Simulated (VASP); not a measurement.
# CdTe (F-43m) in VASP: a series of runs

CdTe is run at these levels: RPBE; tasks: single point.

All numbers are computed with VASP 6.6.1; they aren't measurements. Logs are shortened: lines on timing, memory, paths and dates and some standing lists are left out, and cuts for length are marked.

## Step 1: The cell of the first run

The structure is cubic, space group F-43m (No. 216). Conventional cell: a = 6.721 Å, b = 6.721 Å, c = 6.721 Å, α = 90.00°, β = 90.00°, γ = 90.00°. Within 3.8 Å of Cd (site symmetry -43m) lie 4 Te at 2.91 Å. Within 3.8 Å of Te (site symmetry -43m) lie 4 Cd at 2.91 Å.

## Step 2: Single point, RPBE

Input file INCAR:

```
SYSTEM = CdTe
ALGO = Normal
EDIFF = 1E-6
ENCUT = 500
GGA = RP
GGA_COMPAT = .FALSE.
ISIF = 2
ISMEAR = 0
LASPH = .TRUE.
LCHARG = .FALSE.
LREAL = .FALSE.
LWAVE = .FALSE.
NBANDS = 16
NELM = 120
PREC = Accurate
SIGMA = 0.02
```

Input file KPOINTS:

```
k-points
0
G
  6 6 6
  0 0 0
```

Input file POSCAR:

```
CdTe
1.0
    0.0000000000      3.3603363962      3.3603363962
    3.3603363962      0.0000000000      3.3603363962
    3.3603363962      3.3603363962      0.0000000000
Cd Te
1 1
Direct
    0.0000000000      0.0000000000      0.0000000000
    0.7500000000      0.7500000000      0.7500000000
```

Potentials or basis: VASP PAW PBE potentials, release 64 (Cd, Te).

Command:

```bash
$ cat potpaw_PBE.64/Cd/POTCAR potpaw_PBE.64/Te/POTCAR > POTCAR
$ mpirun -np 1 vasp_std > vasp.out
```

OUTCAR:

```text
SYSTEM = CdTe
   EDIFF = 1E-6
   ENCUT = 500
   GGA = RP
   ISIF = 2
   ISMEAR = 0
   LASPH = .TRUE.
   LREAL = .FALSE.
   NELM = 120
   PREC = Accurate

 ion  position               nearest neighbor table
   1  0.000  0.000  0.000-   2 2.91   2 2.91   2 2.91   2 2.91
   2  0.750  0.750  0.750-   1 2.91   1 2.91   1 2.91   1 2.91

  LATTYP: Found a face centered cubic cell.
 ALAT       =     6.7206727924

  Lattice vectors:

 A1 = (   0.0000000000,   3.3603363962,   3.3603363962)
 A2 = (   3.3603363962,   0.0000000000,   3.3603363962)
 A3 = (   3.3603363962,   3.3603363962,   0.0000000000)

Analysis of symmetry for initial positions (statically):
=====================================================================
 Subroutine PRICEL returns:
 Original cell was already a primitive cell.

 Routine SETGRP: Setting up the symmetry group for a
 face centered cubic supercell.

 Subroutine GETGRP returns: Found 24 space group operations
 (whereof 24 operations were pure point group operations)
 out of a pool of 48 trial point group operations.

The static configuration has the point symmetry T_d .

Analysis of symmetry for dynamics (positions and initial velocities):
=====================================================================
 Subroutine PRICEL returns:
 Original cell was already a primitive cell.

 Routine SETGRP: Setting up the symmetry group for a
 face centered cubic supercell.

 Subroutine GETGRP returns: Found 24 space group operations
 (whereof 24 operations were pure point group operations)
 out of a pool of 48 trial point group operations.

The dynamic configuration has the point symmetry T_d .

 Subroutine INISYM returns: Found 24 space group operations
 (whereof 24 operations are pure point group operations),
 and found     1 'primitive' translations

----------------------------------------------------------------------------------------

                                     Primitive cell

  volume of cell :      75.8889

  direct lattice vectors                    reciprocal lattice vectors
     0.000000000  3.360336396  3.360336396    -0.148794627  0.148794627  0.148794627
     3.360336396  0.000000000  3.360336396     0.148794627 -0.148794627  0.148794627
     3.360336396  3.360336396  0.000000000     0.148794627  0.148794627 -0.148794627

  length of vectors
     4.752233306  4.752233306  4.752233306     0.257719854  0.257719854  0.257719854

  position of ions in fractional coordinates (direct lattice)
     0.000000000  0.000000000  0.000000000
     0.750000000  0.750000000  0.750000000

  ion indices of the primitive-cell ions
   primitive index   ion index
                 1           1
                 2           2

----------------------------------------------------------------------------------------

 KPOINTS: k-points

Automatic generation of k-mesh.
 Grid dimensions read from file:
 generate k-points for:    6    6    6

 Generating k-lattice:

  Cartesian coordinates                     Fractional coordinates (reciprocal lattice)
    -0.024799104  0.024799104  0.024799104     0.166666667  0.000000000  0.000000000
     0.024799104 -0.024799104  0.024799104     0.000000000  0.166666667  0.000000000
     0.024799104  0.024799104 -0.024799104     0.000000000  0.000000000  0.166666667

  Length of vectors
     0.042953309  0.042953309  0.042953309

  Shift w.r.t. Gamma in fractional coordinates (k-lattice)
     0.000000000  0.000000000  0.000000000

 Subroutine IBZKPT returns following result:
 ===========================================

 Found     16 irreducible k-points:

 Following reciprocal coordinates:
            Coordinates               Weight
  0.000000  0.000000  0.000000      1.000000
  0.166667  0.000000  0.000000      8.000000
  0.333333  0.000000  0.000000      8.000000
  0.500000  0.000000  0.000000      4.000000
  0.166667  0.166667  0.000000      6.000000
  0.333333  0.166667  0.000000     24.000000
[... 8 lines left out ...]
 -0.333333  0.333333  0.166667     24.000000
 -0.333333  0.500000  0.166667     12.000000
   k-points           NKPTS =     16   k-points in BZ     NKDIM =     16   number of bands    NBANDS=     16
   number of dos      NEDOS =    301   number of ions     NIONS =      2
   total plane-waves  NPLWV =  46656
   dimension x,y,z NGX =    36 NGY =   36 NGZ =   36
   dimension x,y,z NGXF=    72 NGYF=   72 NGZF=   72
   ions per type =               1   1
   NGX,Y,Z   is equivalent  to a cutoff of  12.59, 12.59, 12.59 a.u.
   NGXF,Y,Z  is equivalent  to a cutoff of  25.19, 25.19, 25.19 a.u.
 SYSTEM =  CdTe
   PREC   = accura    normal or accurate (medium, high low for compatibility)
   ISTART =      0    job   : 0-new  1-cont  2-samecut
   ICHARG =      2    charge: 1-file 2-atom 10-const
   ISPIN  =      1    spin polarized calculation?
   LNONCOLLINEAR =      F non collinear calculations
   LSORBIT =      F    spin-orbit coupling
   LASPH  =      T    aspherical Exc in radial PAW
   ENCUT  =  500.0 eV  36.75 Ry    6.06 a.u.   8.66  8.66  8.66*2*pi/ulx,y,z
   NELM   =    120;   NELMIN=  2; NELMDL= -5     # of ELM steps
   EDIFF  = 0.1E-05   stopping-criterion for ELM
   LREAL  =      F    real-space projection
   EDIFFG = 0.1E-04   stopping-criterion for IOM
   NSW    =      0    number of steps for IOM
   IBRION =     -1    ionic relax: 0-MD 1-quasi-New 2-CG
   NFREE  =      0    steps in history (QN), initial steepest desc. (CG)
   ISIF   =      2    stress and relaxation
   ISYM   =      2    0-nonsym 1-usesym 2-fastsym
   POTIM  = 0.5000    time-step for ionic-motion
   TEBEG  =    0.0;   TEEND  =   0.0 temperature during run
   PSTRESS=    0.0 pullay stress
   NELECT =      18.0000    total number of electrons
   NUPDOWN=      -1.0000    fix difference up-down
   EMIN   =  10.00;   EMAX   =-10.00  energy-range for DOS
   EFERMI =   0.00;   METHOD = LEGACY
   ISMEAR =     0;   SIGMA  =   0.02  broadening in eV -4-tet -1-fermi 0-gaus
   EFERMI_NEDOS =   21; number of points for ismear=-14 and -15
   IALGO  =     38    algorithm
   IMIX   =      4    mixing-type and parameters
     AMIX     =   0.40;   BMIX     =  1.00
     AMIX_MAG =   1.60;   BMIX_MAG =  1.00
  volume/ion in A,a.u.               =      37.94       256.06
  Fermi-wavevector in a.u.,A,eV,Ry     =   1.013381  1.915013 13.972391  1.026942
  Thomas-Fermi vector in A             =   2.146547
   LORBIT       =      0    0 simple, 1 ext, 2 COOP (PROOUT), +10 PAW based schemes
   GGA     = RP    functional components
   LHFCALC =     F    Hartree Fock is set to
   AEXX    =    0.0000 exact exchange contribution
   IVDW    =     0    specifies the selected vdW correction
   LEPSILON=     F    determine dielectric tensor
   LRPA    =     F    only Hartree local field effects (RPA)
 non-spin polarized calculation
 Gauss-broadening in eV      SIGMA  =   0.02
  energy-cutoff  :      500.00
  volume of cell :       75.89
 maximum number of plane-waves:      1964
 NGX is ok and might be reduce to    36

 number of electron      17.9999994 magnetization

 Free energy of the ion-electron system (eV)
  ---------------------------------------------------
  ext. energy  EPLUGINS =         0.00000000
  ---------------------------------------------------
  free energy    TOTEN  =        -4.18938445 eV

  energy without entropy =       -4.18938445  energy(sigma->0) =       -4.18938445

 E-fermi :   1.6956     XC(G=0):  -7.8703

 val. band max:        1.5442460760   @ k =   0.0000   0.0000   0.0000
 cond. band min:       2.1385929092   @ k =   0.0000   0.0000   0.0000
 fundamental gap:      0.5943468333
 Fermi energy:         1.6956459477

 k-point     1 :       0.0000    0.0000    0.0000
  band No.  band energies     occupation
      1      -9.0205      2.00000
      2      -6.4427      2.00000
      3      -6.4427      2.00000
      4      -6.4427      2.00000
      5      -6.2570      2.00000
      6      -6.2570      2.00000
[... 8 lines left out ...]
     15      10.7160      0.00000
     16      10.7160      0.00000

 k-point     2 :       0.1667    0.0000    0.0000
  band No.  band energies     occupation
      1      -8.9461      2.00000
      2      -6.4295      2.00000
      3      -6.4295      2.00000
      4      -6.3689      2.00000
      5      -6.2575      2.00000
      6      -6.2575      2.00000
[... 8 lines left out ...]
     15      10.0235      0.00000
     16      10.0683      0.00000

 k-point     3 :       0.3333    0.0000    0.0000
  band No.  band energies     occupation
      1      -8.7991      2.00000
      2      -6.4066      2.00000
      3      -6.4066      2.00000
      4      -6.2544      2.00000
      5      -6.2544      2.00000
      6      -6.1484      2.00000
[... 8 lines left out ...]
     15      10.3639      0.00000
     16      10.3639      0.00000

 k-point     4 :       0.5000    0.0000    0.0000
  band No.  band energies     occupation
      1      -8.7277      2.00000
      2      -6.3975      2.00000
      3      -6.3975      2.00000
      4      -6.2502      2.00000
      5      -6.2502      2.00000
      6      -5.9779      2.00000
[... 8 lines left out ...]
     15      11.6404      0.00000
     16      11.6404      0.00000

 k-point     5 :       0.1667    0.1667    0.0000
  band No.  band energies     occupation
      1      -8.9216      2.00000
      2      -6.4159      2.00000
      3      -6.4159      2.00000
      4      -6.3653      2.00000
      5      -6.2613      2.00000
      6      -6.2514      2.00000
[... 8 lines left out ...]
     15      10.6670      0.00000
     16      10.9513      0.00000

 k-point     6 :       0.3333    0.1667    0.0000
  band No.  band energies     occupation
      1      -8.7999      2.00000
      2      -6.3973      2.00000
      3      -6.3903      2.00000
      4      -6.2837      2.00000
      5      -6.2471      2.00000
      6      -6.1719      2.00000
[... 8 lines left out ...]
     15      11.1372      0.00000
     16      11.3473      0.00000

 k-point     7 :       0.5000    0.1667    0.0000
  band No.  band energies     occupation
      1      -8.7058      2.00000
      2      -6.3864      2.00000
      3      -6.3793      2.00000
      4      -6.2661      2.00000
      5      -6.2480      2.00000
      6      -5.9554      2.00000
[... 8 lines left out ...]
     15      11.4760      0.00000
     16      11.7075      0.00000

 k-point     8 :      -0.3333    0.1667    0.0000
  band No.  band energies     occupation
      1      -8.7289      2.00000
      2      -6.3894      2.00000
      3      -6.3873      2.00000
      4      -6.2584      2.00000
      5      -6.2567      2.00000
      6      -6.0114      2.00000
[... 8 lines left out ...]
     15      10.7074      0.00000
     16      11.7892      0.00000

 k-point     9 :      -0.1667    0.1667    0.0000
  band No.  band energies     occupation
      1      -8.8480      2.00000
      2      -6.4146      2.00000
      3      -6.4035      2.00000
      4      -6.2721      2.00000
      5      -6.2629      2.00000
      6      -6.2285      2.00000
[... 8 lines left out ...]
     15      10.4633      0.00000
     16      11.2345      0.00000

 k-point    10 :       0.3333    0.3333    0.0000
  band No.  band energies     occupation
      1      -8.7295      2.00000
      2      -6.3589      2.00000
      3      -6.3589      2.00000
      4      -6.3094      2.00000
      5      -6.2403      2.00000
      6      -6.0784      2.00000
[... 8 lines left out ...]
     15      11.5990      0.00000
     16      13.2186      0.00000

 k-point    11 :       0.5000    0.3333    0.0000
  band No.  band energies     occupation
      1      -8.6612      2.00000
      2      -6.3546      2.00000
      3      -6.3443      2.00000
      4      -6.2980      2.00000
      5      -6.2408      2.00000
      6      -5.9023      2.00000
[... 8 lines left out ...]
     15      11.9549      0.00000
     16      12.5481      0.00000

 k-point    12 :      -0.3333    0.3333    0.0000
  band No.  band energies     occupation
      1      -8.6615      2.00000
      2      -6.3684      2.00000
      3      -6.3577      2.00000
      4      -6.2736      2.00000
      5      -6.2524      2.00000
      6      -5.8649      2.00000
[... 8 lines left out ...]
     15      10.4731      0.00000
     16      13.5497      0.00000

 k-point    13 :       0.5000    0.5000    0.0000
  band No.  band energies     occupation
      1      -8.6386      2.00000
      2      -6.3284      2.00000
      3      -6.3284      2.00000
      4      -6.3202      2.00000
      5      -6.2348      2.00000
      6      -5.8691      2.00000
[... 8 lines left out ...]
     15      12.1408      0.00000
     16      12.8084      0.00000

 k-point    14 :       0.5000    0.3333    0.1667
  band No.  band energies     occupation
      1      -8.7065      2.00000
      2      -6.3749      2.00000
      3      -6.3682      2.00000
      4      -6.2817      2.00000
      5      -6.2472      2.00000
      6      -5.9907      2.00000
[... 8 lines left out ...]
     15      11.5725      0.00000
     16      12.5260      0.00000

 k-point    15 :      -0.3333    0.3333    0.1667
  band No.  band energies     occupation
      1      -8.6615      2.00000
      2      -6.3686      2.00000
      3      -6.3583      2.00000
      4      -6.2720      2.00000
      5      -6.2532      2.00000
      6      -5.8648      2.00000
[... 8 lines left out ...]
     15      11.8132      0.00000
     16      12.3200      0.00000

 k-point    16 :      -0.3333    0.5000    0.1667
  band No.  band energies     occupation
      1      -8.6394      2.00000
      2      -6.3502      2.00000
      3      -6.3457      2.00000
      4      -6.2878      2.00000
      5      -6.2465      2.00000
      6      -5.8303      2.00000
[... 8 lines left out ...]
     15      12.1979      0.00000
     16      12.5712      0.00000

------------------------ aborting loop because EDIFF is reached ----------------------------------------

  FORCE on cell =-STRESS in cart. coord.  units (eV):
  Direction    XX          YY          ZZ          XY          YZ          ZX
  --------------------------------------------------------------------------------------
  -------------------------------------------------------------------------------------
  Total        0.0368993      0.0368993      0.0368993     -0.0000000     -0.0000000      0.0000000
  in kB        0.7790237      0.7790237      0.7790237     -0.0000000     -0.0000000      0.0000000
  external PRESSURE =       0.7790237 kB  Pullay stress =       0.0000000 kB

 VOLUME and BASIS-vectors are now :
 -----------------------------------------------------------------------------
  energy-cutoff  :      500.00
  volume of cell :       75.89
      direct lattice vectors                 reciprocal lattice vectors
     0.000000000  3.360336396  3.360336396    -0.148794627  0.148794627  0.148794627
     3.360336396  0.000000000  3.360336396     0.148794627 -0.148794627  0.148794627
     3.360336396  3.360336396  0.000000000     0.148794627  0.148794627 -0.148794627

 POSITION                                       TOTAL-FORCE (eV/Angst)
 -----------------------------------------------------------------------------------
      0.00000      0.00000      0.00000         0.000000     -0.000000     -0.000000
      5.04050      5.04050      5.04050        -0.000000      0.000000      0.000000
 -----------------------------------------------------------------------------------
    total drift:                               -0.000000     -0.000000     -0.000000

  FREE ENERGIE OF THE ION-ELECTRON SYSTEM (eV)
  ---------------------------------------------------
  free  energy   TOTEN  =        -4.1893844509 eV

  energy  without entropy=       -4.1893844509  energy(sigma->0) =       -4.18938445
```

Run time: 21 s. Hardware: 1 thread of Intel Xeon 8481C, shared host; peak memory 0.21 GiB.

What came out:

| Property | Result |
| --- | --- |
| Free energy | -4.1894 eV |
| Pressure | 0.1 GPa |
| Band gap on the k mesh | 0.59 eV |

Levels at points of the mesh, in eV from the valence-band top:
```csv
k point,band 6,band 7,band 8,band 9,band 10,band 11,band 12,band 13
"(0.00, 0.00, 0.00)",-7.80,0.00,0.00,0.00,0.59,4.72,4.72,4.72
"(0.50, 0.00, 0.00)",-7.52,-3.79,-0.62,-0.62,1.82,5.29,5.29,7.15
"(0.50, 0.50, 0.00)",-7.41,-3.76,-1.50,-1.50,2.75,3.00,8.48,8.67
```

Caveat: semilocal functionals underestimate gaps, and a narrow one can read as zero; the PAW data sets were made with another functional, which shifts forces and pressure a little; spin-orbit coupling is left out, which moves the levels of the heavy elements.

## Step 3: Single point, RPBE

Input file INCAR:

```
SYSTEM = CdTe
  ALGO = Normal
  EDIFF = 1E-6
  ENCUT = 500
  GGA = RP
  GGA_COMPAT = .FALSE.
  ISIF = 2
  ISMEAR = 0
  LASPH = .TRUE.
  LCHARG = .FALSE.
  LREAL = .FALSE.
  LWAVE = .FALSE.
  NBANDS = 16
  NELM = 120
  PREC = Accurate
  SIGMA = 0.02
```

Input file KPOINTS:

```
k-points
0
G
  8 8 8
  0 0 0
```

POSCAR is that of step 2.

Potentials or basis: VASP PAW PBE potentials, release 64 (Cd, Te).

Command:

```bash
$ cat potpaw_PBE.64/Cd/POTCAR potpaw_PBE.64/Te/POTCAR > POTCAR
$ mpirun -np 1 vasp_std > vasp.out
```

Wall time 56 s (1 thread of Intel Xeon 8481C, shared host); peak memory 0.21 GiB.

It converged, with:

```
Free energy            : -4.1935 eV
Pressure               : 0.1 GPa
Band gap on the k mesh : 0.60 eV
```

Levels at points of the mesh, in eV from the valence-band top:
| k point | band 7 | band 8 | band 9 | band 10 | band 11 | band 12 |
| --- | --- | --- | --- | --- | --- | --- |
| (0.00, 0.00, 0.00) | 0.00 | 0.00 | 0.00 | 0.60 | 4.72 | 4.72 |
| (0.50, 0.00, 0.00) | -3.79 | -0.62 | -0.62 | 1.82 | 5.29 | 5.29 |
| (0.50, 0.50, 0.00) | -3.76 | -1.50 | -1.50 | 2.75 | 3.00 | 8.48 |

Caveat: semilocal functionals underestimate gaps, and a narrow one can read as zero; the PAW data sets were made with another functional, which shifts forces and pressure a little; spin-orbit coupling is left out, which moves the levels of the heavy elements.
